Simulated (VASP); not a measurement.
Input of a VASP 6.6.1 run:

POSCAR

```
AlFe
1.0
    2.9077674890      0.0000000000      0.0000000000
    0.0000000000      2.9077674890      0.0000000000
    0.0000000000      0.0000000000      2.9077674890
Fe Al
1 1
Direct
    0.0000000000      0.0000000000      0.0000000000
    0.5000000000      0.5000000000      0.5000000000
```

Contents of INCAR.step1:

```
SYSTEM = AlFe
ALGO = Normal ; EDIFF = 1E-5
ENCUT = 520 ; GGA = PE
ISIF = 2 ; ISMEAR = -1
LASPH = .True. ; LCHARG = .False.
LREAL = .False. ; LWAVE = .True.
NBANDS = 12 ; NELM = 60
PREC = Accurate ; SIGMA = 0.1
```

Contents of INCAR.step2:

```
SYSTEM = AlFe
ALGO = Normal ; EDIFF = 1E-6
ENCUT = 520 ; GGA = PE
HFSCREEN = 0.2079 ; ISIF = 2
ISMEAR = -1 ; ISTART = 1
LASPH = .True. ; LCHARG = .False.
LHFCALC = .True. ; LREAL = .False.
LWAVE = .False. ; NBANDS = 12
NELM = 60 ; PREC = Accurate
PRECFOCK = Normal ; SIGMA = 0.1
```

File KPOINTS:

```
k-points
0
Gamma
  4 4 4
  0 0 0
```

Potentials or basis: VASP PAW PBE potentials, release 64 (Fe, Al).

Launch:

```bash
$ cat potpaw_PBE.64/Fe/POTCAR potpaw_PBE.64/Al/POTCAR > POTCAR
$ cp INCAR.step1 INCAR
$ mpirun -np 1 vasp_std > vasp.out
$ cp INCAR.step2 INCAR
$ mpirun -np 1 vasp_std > vasp.out
```

Q: What does it give for the pressure?

A: -16.0 GPa.

Q: What does it give for the band gap on the k mesh?

A: Zero (an odd number of electrons rules out a gap without spin polarisation).

Caveat: the k points lie up to 0.54 Å⁻¹ apart, too coarse for converged energies and pressures of a metal; the PAW data sets were made with another functional, which shifts forces and pressure a little; the run has no spin polarisation. Spin polarisation is off, so any magnetic state and its effect on volume and gap are missing.

A run of the HSE06 single point behind this (2 atoms in its input) took 3.7 min (wall time) on one MPI rank of AMD EPYC 7R43 (Zen 3). The host was shared with other jobs.
